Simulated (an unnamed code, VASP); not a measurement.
**One calculation of Al19Ag, two programs**

The input INCAR:

```
PREC = Accurate
ENCUT = 400
EDIFF = 1E-6
ISMEAR = 1
SIGMA = 0.1
LREAL = F
LASPH = T
NELM = 120
ALGO = Normal
ISIF = 2
LWAVE = F
LCHARG = F
LDIPOL = T
IDIPOL = 3
DIPOL = 0.5 0.5 0.500
GGA = PE
NBANDS = 50
GGA_COMPAT = F
NELMDL = -8
```

File KPOINTS:

```
Automatic mesh
0
Gamma
  9 9 1
```

POSCAR

```
Al19Ag
1.0
    5.7145624252      0.0000000000      0.0000000000
   -2.8572812629      4.9489562669      0.0000000000
    0.0000000000      0.0000000000     21.3318491085
Al Ag
19 1
Direct
    0.0000000000      0.0000000000      0.2812695688
    0.0000000000      0.5000000000      0.2812695688
    0.5000000000      1.0000000000      0.2812695688
    0.5000000000      0.5000000000      0.2812695688
    0.3333330000      0.1666670000      0.3906324283
    0.3333330000      0.6666670000      0.3906324283
    0.8333330000      0.1666670000      0.3906324283
    0.8333330000      0.6666670000      0.3906324283
    0.6666670000      0.3333330000      0.5000000000
    0.6666670000      0.8333330000      0.5000000000
    0.1666670000      0.3333330000      0.5000000000
    0.1666670000      0.8333330000      0.5000000000
    0.0000000000      0.5000000000      0.6093628596
    0.0000000000      0.0000000000      0.6093628596
    0.5000000000      0.5000000000      0.6093628596
    0.5000000000      0.0000000000      0.6093628596
    0.3333330000      0.1666670000      0.7187304312
    0.8333330000      0.6666670000      0.7187304312
    0.8333330000      0.1666670000      0.7187304312
    0.3333330000      0.6666670000      0.7187304312
```

Input for the unnamed code:

```yaml
crystal:
  lattice:
    - [5.7145624252, 0.0, 0.0]
    - [-2.8572812629, 4.9489562669, 0.0]
    - [0.0, 0.0, 21.3318491085]
  atoms:
    - { symbol: Al, position: [0.0, 0.0, 0.2812695688] }
    - { symbol: Al, position: [0.0, 0.5, 0.2812695688] }
    - { symbol: Al, position: [0.5, 1.0, 0.2812695688] }
    - { symbol: Al, position: [0.5, 0.5, 0.2812695688] }
    - { symbol: Al, position: [0.333333, 0.166667, 0.3906324283] }
    - { symbol: Al, position: [0.333333, 0.666667, 0.3906324283] }
    - { symbol: Al, position: [0.833333, 0.166667, 0.3906324283] }
    - { symbol: Al, position: [0.833333, 0.666667, 0.3906324283] }
    - { symbol: Al, position: [0.666667, 0.333333, 0.5] }
    - { symbol: Al, position: [0.666667, 0.833333, 0.5] }
    - { symbol: Al, position: [0.166667, 0.333333, 0.5] }
    - { symbol: Al, position: [0.166667, 0.833333, 0.5] }
    - { symbol: Al, position: [0.0, 0.5, 0.6093628596] }
    - { symbol: Al, position: [0.0, 0.0, 0.6093628596] }
    - { symbol: Al, position: [0.5, 0.5, 0.6093628596] }
    - { symbol: Al, position: [0.5, 0.0, 0.6093628596] }
    - { symbol: Ag, position: [0.333333, 0.666667, 0.7187304312] }
    - { symbol: Al, position: [0.333333, 0.166667, 0.7187304312] }
    - { symbol: Al, position: [0.833333, 0.666667, 0.7187304312] }
    - { symbol: Al, position: [0.833333, 0.166667, 0.7187304312] }
basis:
  ecutwfc: 420
kpoints:
  mp_grid: { grid: [9, 9, 1] }
hamiltonian:
  xc: pbe
  pseudopotentials: { kind: paw, paw: { folder: soft_1 } }
scf:
  occupations: { method: methfessel_paxton, width: 0.1 }
  n_extra_bands: 18
  max_iter: 160
output:
  forces: true
  eigenvalues: true
  write_density: true
  write_potential: true
  elf: true
  volumetric_format: npy
efield:
  axis: 3
  dipole_correction: true
```

Alike in both runs: task single point; functional PBE; k mesh 9 × 9 × 1; occupations methfessel-paxton of order 1, width 0.1 eV; no spin polarisation.

|  | VASP | unnamed code |
| --- | --- | --- |
| version | VASP 6.6.1 | unnamed code |
| potentials or method | VASP PAW PBE potentials, release 64 (Al, Ag) | scalar-relativistic, plane waves, PAW |
| plane-wave cutoff (eV) | 400 | 420 |
| valence electrons in the cell | 68 | 76 |

|  | VASP | unnamed code | unnamed code less VASP |
| --- | --- | --- | --- |
| gap on the k mesh at the Fermi level (eV) | none | none | - |
| rms of the force components (eV/Å) | 0.063 | 0.063 | -0.0001 |

A gap of «none» marks a metal or a gap that the smearing closes. With one functional, cell and mesh, what is left measures potentials, basis and numerics. VASP's potentials hold 68 valence electrons a cell and the unnamed code's 76, so a difference there can come from the potentials and not from the codes. The unnamed code's warnings: structure snapped to symmetry, vacuum density over bound, xc potential rough in thin density.

Time and hardware:

- unnamed code: 10 s of wall time on 4 threads of an Intel Xeon Platinum 8488C (Sapphire Rapids), started by `dft run input.yaml --threads 4 --pin off --max-ram 10240MiB --backend cpu --events-out ev --progress --plain --runs-dir out`.

Each time is that of a single run on a host shared with other jobs, which can slow it. A run may also have computed things that aren't shown. The unnamed code was a development build. These times show the scale of the cost.
